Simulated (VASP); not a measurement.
# MgO (Fm-3m) in VASP: a series of runs, part 2 of 2

VASP 6.6.1. Earlier steps stand in the parts before.

## (4) G0W0 quasiparticle levels, PBEsol

The input, POSCAR:

```
MgO
1.0
    0.0000000000      2.1021674168      2.1021674168
    2.1021674168      0.0000000000      2.1021674168
    2.1021674168      2.1021674168      0.0000000000
Mg O
1 1
Direct
    0.0000000000      0.0000000000      0.0000000000
    0.5000000000      0.5000000000      0.5000000000
```

The input, INCAR.step1:

```
SYSTEM = MgO
PREC = Accurate
ENCUT = 500
EDIFF = 1E-8
ISMEAR = 0
SIGMA = 0.01
LREAL = .FALSE.
LASPH = .TRUE.
NELM = 60
ALGO = Normal
LWAVE = .TRUE.
LCHARG = .FALSE.
GGA = PS
```

The input, INCAR.step2:

```
SYSTEM = MgO
PREC = Accurate
ENCUT = 500
EDIFF = 1E-8
ISMEAR = 0
SIGMA = 0.01
LREAL = .FALSE.
LASPH = .TRUE.
NELM = 1
ALGO = Exact
LWAVE = .TRUE.
LCHARG = .FALSE.
GGA = PS
NBANDS = 34
LOPTICS = .TRUE.
ISTART = 1
```

The input, INCAR.step3:

```
SYSTEM = MgO
PREC = Accurate
ENCUT = 500
EDIFF = 1E-8
ISMEAR = 0
SIGMA = 0.01
LREAL = .FALSE.
LASPH = .TRUE.
ALGO = EVGW0
LWAVE = .FALSE.
LCHARG = .FALSE.
GGA = PS
NELMGW = 1
NBANDS = 34
ENCUTGW = 60.0
NOMEGA = 48
PRECFOCK = Fast
ISTART = 1
NBANDSGW = 12
```

The input, KPOINTS:

```
regular mesh
0
G
  6 6 6
  0 0 0
```

Potentials or basis: VASP PAW PBE potentials, release 64 (Mg_GW, O_GW).

Command:

```
$ cat potpaw_PBE.64/Mg_GW/POTCAR potpaw_PBE.64/O_GW/POTCAR > POTCAR
$ cp INCAR.step1 INCAR
$ mpirun -np 1 vasp_std > vasp.out
$ cp INCAR.step2 INCAR
$ mpirun -np 1 vasp_std > vasp.out
$ cp INCAR.step3 INCAR
$ mpirun -np 1 vasp_std > vasp.out
```

OUTCAR:

```text
SYSTEM = MgO
   PREC = Accurate
   ENCUT = 500
   EDIFF = 1E-8
   ISMEAR = 0
   LREAL = .FALSE.
   LASPH = .TRUE.
   GGA = PS
   NELMGW = 1
   ENCUTGW = 60.0
   PRECFOCK = Fast
   ISTART = 1

 ion  position               nearest neighbor table
   1  0.000  0.000  0.000-   2 2.10   2 2.10   2 2.10   2 2.10   2 2.10   2 2.10
[... 193 lines left out ...]
      2       3.1045       2.0697     -20.9280     -19.6202     -25.1676       0.7912       2.0000       0.0947
      3       3.1045       2.0697     -20.9280     -19.6202     -25.1676       0.7912       2.0000       0.0947
      4       3.1045       2.0697     -20.9280     -19.6202     -25.1676       0.7912       2.0000       0.0947
      5       7.7935       9.0421     -10.9391     -12.4219      -7.5423       0.8421       0.0000      -0.0657
      6      18.7742      20.4056      -7.4007      -9.3683      -3.1133       0.8291       0.0000      -0.1198
      7      18.7742      20.4056      -7.4007      -9.3683      -3.1133       0.8291       0.0000      -0.1198
      8      18.7742      20.4056      -7.4007      -9.3683      -3.1133       0.8291       0.0000      -0.1198
      9      22.6323      23.4671      -7.2660      -8.3455      -1.7131       0.7733       0.0000      -0.5049
     10      24.5217      26.4658      -7.7597     -10.1280      -3.2708       0.8209       0.0000      -0.1959
     11      24.5217      26.4658      -7.7597     -10.1280      -3.2708       0.8209       0.0000      -0.1959
     12      27.1599      28.9952      -7.4201      -9.7202      -1.8870       0.7979       0.0000      -0.5146
[... 228 lines left out ...]
      1     -12.4970     -15.0134     -22.9710     -19.6101     -31.2761       0.7487       2.0000       1.0072
      2      -0.5322      -2.1032     -17.6528     -15.6114     -22.0177       0.7696       2.0000       0.1424
      3       0.8117      -0.6068     -18.6729     -16.8533     -22.9396       0.7796       2.0000       0.1202
      4       1.4022       0.0834     -19.2960     -17.6097     -23.5802       0.7821       2.0000       0.1133
      5      13.5136      15.1501      -9.2962     -11.2677      -5.4511       0.8301       0.0000      -0.0887
      6      14.4915      16.3267      -8.7422     -10.9397      -4.8087       0.8351       0.0000      -0.0874
      7      15.4969      17.5624     -11.8262     -14.4192      -7.6197       0.7965       0.0000      -0.1237
      8      19.5221      21.3740      -9.0124     -11.3217      -4.1975       0.8020       0.0000      -0.2055
      9      23.1744      25.0843      -9.1564     -11.5873      -3.8540       0.7857       0.0000      -0.3640
     10      27.6437      29.3160      -7.7117      -9.7729      -2.3736       0.8114       0.0000      -0.6046
     11      29.2862      31.5805      -8.5954     -11.3020      -3.5784       0.8477       0.0000      -0.6754
     12      31.4374      33.8806      -9.1321     -12.0215      -3.7466       0.8456       0.0000      -0.8697
```

OUTCAR.step1:

```text
SYSTEM = MgO
   PREC = Accurate
   ENCUT = 500
   EDIFF = 1E-8
   ISMEAR = 0
   LREAL = .FALSE.
   LASPH = .TRUE.
[... 386 lines left out ...]
      0.00000      0.00000      0.00000         0.000000      0.000000     -0.000000
      2.10217      2.10217      2.10217        -0.000000      0.000000      0.000000
 -----------------------------------------------------------------------------------
    total drift:                               -0.000000     -0.000000      0.000000

  FREE ENERGIE OF THE ION-ELECTRON SYSTEM (eV)
  ---------------------------------------------------
  free  energy   TOTEN  =       -12.5388547984 eV

  energy  without entropy=      -12.5388547984  energy(sigma->0) =      -12.53885480
```

OUTCAR.step2:

```text
SYSTEM = MgO
   PREC = Accurate
   ENCUT = 500
   EDIFF = 1E-8
[... 850 lines left out ...]
  --------------------------------------------------------------------------------------------------------------
     0.00000     3.26264     3.26264     3.26264     0.00000     0.00000     0.00000
     1.09736     3.29087     3.29087     3.29087     0.00000     0.00000     0.00000
     2.19472     3.38500     3.38500     3.38500     0.00000     0.00000     0.00000
     3.29208     3.58540     3.58540     3.58540     0.00000     0.00000     0.00000
     4.38945     4.21898     4.21898     4.21898     0.00000     0.00000     0.00000
     5.48681     4.22833     4.22833     4.22833     0.00000     0.00000    -0.00000
[... 92 lines left out ...]
   107.54143     0.95172     0.95172     0.95172     0.00000    -0.00000    -0.00000
   108.63879     0.95284     0.95284     0.95284     0.00000    -0.00000    -0.00000
```

Wall time 4.4 min (1 thread of AMD EPYC 7R13, shared host); peak memory 0.19 GiB.

What came out:

| Quantity | Value |
| --- | --- |
| Band gap on the k mesh, mean-field level | 4.69 eV, direct |
| Quasiparticle gap | 6.97 eV |
| Least direct quasiparticle gap | 6.97 eV |

Caveat: the k points lie up to 0.43 Å⁻¹ apart; bands, screening cutoff and mesh are small and nothing is extrapolated, so the quasiparticle values aren't converged.
